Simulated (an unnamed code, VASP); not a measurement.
**Two plane-wave programs on Hf3SnS4**

```xyz
8
Lattice="7.1008 0.0000 0.0000 -3.5504 6.1495 0.0000 0.0000 0.0000 3.4677" Properties=species:S:1:pos:R:3 pbc="T T T"
Hf    1.7102    3.1123    0.0000
Hf   -1.7102    3.1123    0.0000
Hf    3.5504   -0.0750    0.0000
Sn    0.0000    0.0000    0.0000
S     1.6095    5.0289    1.7338
S     3.5504    2.0498    1.7338
S     0.0000    2.2411    1.7338
S    -1.6095    5.0289    1.7338
```

Alike in both runs: functional PBE; k mesh 2 × 2 × 3; occupations gaussian, width 0.15 eV; no spin polarisation.

The unnamed code relaxed the structure, and its values are those at the end. VASP's run is a single point on that final structure, the one shown.

|  | VASP | unnamed code |
| --- | --- | --- |
| version | VASP 6.6.1 | unnamed code |
| potentials or method | VASP PAW PBE potentials, release 64 (Hf_pv, Sn_d, S) | scalar-relativistic, plane waves, PAW |
| plane-wave cutoff (eV) | 500 | 420 |
| valence electrons in the cell | 68 | 116 |

The unnamed code gave:

```
gap on the k mesh at the Fermi level (eV) : 0.46
least direct gap on the mesh (eV)         : 0.60
pressure (GPa)                            : -0.3
rms of the force components (eV/Å)        : 0.017
```

Task: Estimate VASP's values.

Result: gap on the k mesh at the Fermi level (eV): 0.46; least direct gap on the mesh (eV): 0.60; pressure (GPa): -0.9; rms of the force components (eV/Å): 0.037.

VASP's potentials hold 68 valence electrons a cell and the unnamed code's 116, so a difference there can come from the potentials and not from the codes.

The k mesh is coarse, so the values compare programs but aren't converged. Neither program's run includes spin-orbit coupling.

Run times:

- unnamed code: 28 s of wall time on 1 thread of an Intel Xeon at 2.7 GHz, started by `dft run input.yaml --threads 1 --pin off --max-ram 2560MiB --backend cpu --events-out ev --progress --plain --runs-dir out`.

Each time is that of a single run on a host shared with other jobs, which can slow it. The unnamed code's time covers its whole relaxation, of 5 steps. The unnamed code was a development build. These times show the scale of the cost.
